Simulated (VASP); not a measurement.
# SnTe (Fm-3m) in VASP: single point with LDA

Aim: the single point of SnTe with LDA.

All numbers are computed with VASP 6.6.1; they aren't measurements. Logs are shortened: lines on timing, memory, paths and dates and some standing lists are left out, and cuts for length are marked.

## 1. The cell of the first run

The structure is cubic, space group Fm-3m (No. 225). Conventional cell: a = 6.302 Å, b = 6.302 Å, c = 6.302 Å, α = 90.00°, β = 90.00°, γ = 90.00°. Sn (site symmetry m-3m) has 6 Te at 3.15 Å within 4.1 Å. Within 4.1 Å of Te (site symmetry m-3m) lie 6 Sn at 3.15 Å.

## 2. Single point, LDA, non-collinear spin, zero start, spin-orbit coupling

Contents of INCAR:

```
PREC     = Accurate       # precision mode
ENCUT    = 500            # plane-wave cutoff, eV
EDIFF    = 1E-6           # SCF threshold, eV
ISMEAR   = 0              # smearing method
SIGMA    = 0.01           # smearing width, eV
LREAL    = False          # projectors in reciprocal space
LASPH    = True           # aspherical terms in the spheres
NELM     = 200            # most SCF steps
ALGO     = Normal         # electronic algorithm
ISIF     = 2              # what is computed and relaxed
LWAVE    = False          # write WAVECAR
LCHARG   = False          # write CHGCAR
MAGMOM   = 0 0 0 0 0 0    # initial moments
LORBIT   = 11             # projections on sites
LSORBIT  = True           # spin-orbit coupling
GGA_COMPAT= False        
LORBMOM  = True         
GGA      = CA             # functional
NBANDS   = 32             # bands
```

Contents of KPOINTS:

```
Automatic mesh
0
Gamma
  6 6 6
```

Contents of POSCAR:

```
SnTe
1.0
    0.0000000000      3.1508500000      3.1508500000
    3.1508500000      0.0000000000      3.1508500000
    3.1508500000      3.1508500000      0.0000000000
Sn Te
1 1
Direct
    0.0000000000      0.0000000000      0.0000000000
    0.5000000000      0.5000000000      0.5000000000
```

Potentials or basis: VASP PAW LDA potentials, release 64 (Sn_d, Te).

On the command line:

```
cat potpaw_LDA.64/Sn_d/POTCAR potpaw_LDA.64/Te/POTCAR > POTCAR
mpirun -np 1 vasp_ncl > vasp.out
```

OUTCAR:

```text
PREC = Accurate
   ENCUT = 500
   EDIFF = 1E-6
   ISMEAR = 0
   LREAL = False
   LASPH = True
   NELM = 200
   ISIF = 2
   LORBIT = 11
   LSORBIT = True
   GGA = CA

 ion  position               nearest neighbor table
   1  0.000  0.000  0.000-   2 3.15   2 3.15   2 3.15   2 3.15   2 3.15   2 3.15
   2  0.500  0.500  0.500-   1 3.15   1 3.15   1 3.15   1 3.15   1 3.15   1 3.15

  LATTYP: Found a face centered cubic cell.
 ALAT       =     6.3017000000

  Lattice vectors:

 A1 = (   0.0000000000,   3.1508500000,   3.1508500000)
 A2 = (   3.1508500000,   0.0000000000,   3.1508500000)
 A3 = (   3.1508500000,   3.1508500000,   0.0000000000)

Analysis of symmetry for initial positions (statically):
=====================================================================
 Subroutine PRICEL returns:
 Original cell was already a primitive cell.

 Routine SETGRP: Setting up the symmetry group for a
 face centered cubic supercell.

 Subroutine GETGRP returns: Found 48 space group operations
 (whereof 48 operations were pure point group operations)
 out of a pool of 48 trial point group operations.

The static configuration has the point symmetry O_h .

Analysis of symmetry for dynamics (positions and initial velocities):
=====================================================================
 Subroutine PRICEL returns:
 Original cell was already a primitive cell.

 Routine SETGRP: Setting up the symmetry group for a
 face centered cubic supercell.

 Subroutine GETGRP returns: Found 48 space group operations
 (whereof 48 operations were pure point group operations)
 out of a pool of 48 trial point group operations.

The dynamic configuration has the point symmetry O_h .

Analysis of structural, dynamic, and magnetic symmetry:
=====================================================================
 Subroutine PRICEL returns:
 Original cell was already a primitive cell.

 Routine SETGRP: Setting up the symmetry group for a
 face centered cubic supercell.

 Subroutine GETGRP returns: Found 48 space group operations
 (whereof 48 operations were pure point group operations)
 out of a pool of 48 trial point group operations.

The overall configuration has the point symmetry O_h .

 Subroutine INISYM returns: Found 48 space group operations
 (whereof 48 operations are pure point group operations),
 and found     1 'primitive' translations

----------------------------------------------------------------------------------------

                                     Primitive cell

  volume of cell :      62.5624

[... 723 lines left out ...]
    total drift:                                0.000000     -0.000000     -0.000000

  FREE ENERGIE OF THE ION-ELECTRON SYSTEM (eV)
  ---------------------------------------------------
  free  energy   TOTEN  =        -8.9820071189 eV

  energy  without entropy=       -8.9820071189  energy(sigma->0) =       -8.98200712

 orbital moment (x)

 # of ion     p       d       tot
 ----------------------------------------
  1         0.000  -0.000  -0.000
  2         0.000   0.000   0.000
 ----------------------------------------
            0.000  -0.000  -0.000

 orbital moment (y)

 # of ion     p       d       tot
 ----------------------------------------
  1         0.000  -0.000  -0.000
  2         0.000  -0.000  -0.000
 ----------------------------------------
            0.000  -0.000  -0.000

 orbital moment (z)

 # of ion     p       d       tot
 ----------------------------------------
  1         0.000  -0.000  -0.000
  2         0.000   0.000   0.000
 ----------------------------------------
            0.000  -0.000  -0.000

 Spin-Orbit-Coupling matrix elements

 Ion:    1  E_soc:     -0.1044587
 l=   1
     0.0000000    -0.0110176    -0.0110176
    -0.0110176     0.0000000    -0.0110176
    -0.0110176    -0.0110176     0.0000000
 l=   2
     0.0000000    -0.0012676     0.0000000    -0.0012676    -0.0051246
    -0.0012676     0.0000000    -0.0038435    -0.0012676    -0.0012812
     0.0000000    -0.0038435     0.0000000    -0.0038435     0.0000000
    -0.0012676    -0.0012676    -0.0038435     0.0000000    -0.0012812
    -0.0051246    -0.0012812     0.0000000    -0.0012812     0.0000000
 l=   3
     0.0000000     0.0000000     0.0000000     0.0000000     0.0000000     0.0000000     0.0000000
     0.0000000     0.0000000     0.0000000     0.0000000     0.0000000     0.0000000     0.0000000
     0.0000000     0.0000000     0.0000000     0.0000000     0.0000000     0.0000000     0.0000000
     0.0000000     0.0000000     0.0000000     0.0000000     0.0000000     0.0000000     0.0000000
     0.0000000     0.0000000     0.0000000     0.0000000     0.0000000     0.0000000     0.0000000
     0.0000000     0.0000000     0.0000000     0.0000000     0.0000000     0.0000000     0.0000000
     0.0000000     0.0000000     0.0000000     0.0000000     0.0000000     0.0000000     0.0000000

 Ion:    2  E_soc:     -0.2127639
 l=   1
     0.0000000    -0.0354594    -0.0354594
    -0.0354594     0.0000000    -0.0354594
    -0.0354594    -0.0354594     0.0000000
 l=   2
     0.0000000    -0.0000182     0.0000000    -0.0000182     0.0000170
    -0.0000182     0.0000000     0.0000128    -0.0000182     0.0000043
     0.0000000     0.0000128     0.0000000     0.0000128     0.0000000
    -0.0000182    -0.0000182     0.0000128     0.0000000     0.0000043
     0.0000170     0.0000043     0.0000000     0.0000043     0.0000000
 l=   3
     0.0000000     0.0000000     0.0000000     0.0000000     0.0000000     0.0000000     0.0000000
     0.0000000     0.0000000     0.0000000     0.0000000     0.0000000     0.0000000     0.0000000
     0.0000000     0.0000000     0.0000000     0.0000000     0.0000000     0.0000000     0.0000000
     0.0000000     0.0000000     0.0000000     0.0000000     0.0000000     0.0000000     0.0000000
     0.0000000     0.0000000     0.0000000     0.0000000     0.0000000     0.0000000     0.0000000
     0.0000000     0.0000000     0.0000000     0.0000000     0.0000000     0.0000000     0.0000000
     0.0000000     0.0000000     0.0000000     0.0000000     0.0000000     0.0000000     0.0000000

 total charge

# of ion       s       p       d       tot
------------------------------------------
    1        1.366   0.764   9.982  12.112
    2        1.396   1.959   0.031   3.387
--------------------------------------------------
tot          2.763   2.723  10.013  15.499

 magnetization (x)

# of ion       s       p       d       tot
------------------------------------------
    1        0.000   0.000   0.000   0.000
    2        0.000  -0.000   0.000  -0.000
--------------------------------------------------
tot          0.000  -0.000   0.000  -0.000

 magnetization (y)

# of ion       s       p       d       tot
------------------------------------------
    1        0.000   0.000   0.000   0.000
    2        0.000  -0.000   0.000  -0.000
--------------------------------------------------
tot          0.000  -0.000   0.000  -0.000

 magnetization (z)

# of ion       s       p       d       tot
------------------------------------------
    1        0.000   0.000   0.000   0.000
    2        0.000   0.000   0.000   0.000
--------------------------------------------------
tot          0.000   0.000   0.000   0.000
```

Wall time 25 s (1 thread of Intel Xeon 8481C, shared host); peak memory 0.27 GiB.

What came out:

```
Free energy                                           : -8.9820 eV
Pressure                                              : -1.4 GPa
Net moment                                            : 0.00 μB per cell
Valence electrons inside the program's atomic spheres : Sn 12.11; Te 3.39
```

Moments on the atoms (μB; x, y, z):
```
Sn  0.00 0.00 0.00
Te  0.00 0.00 0.00
```
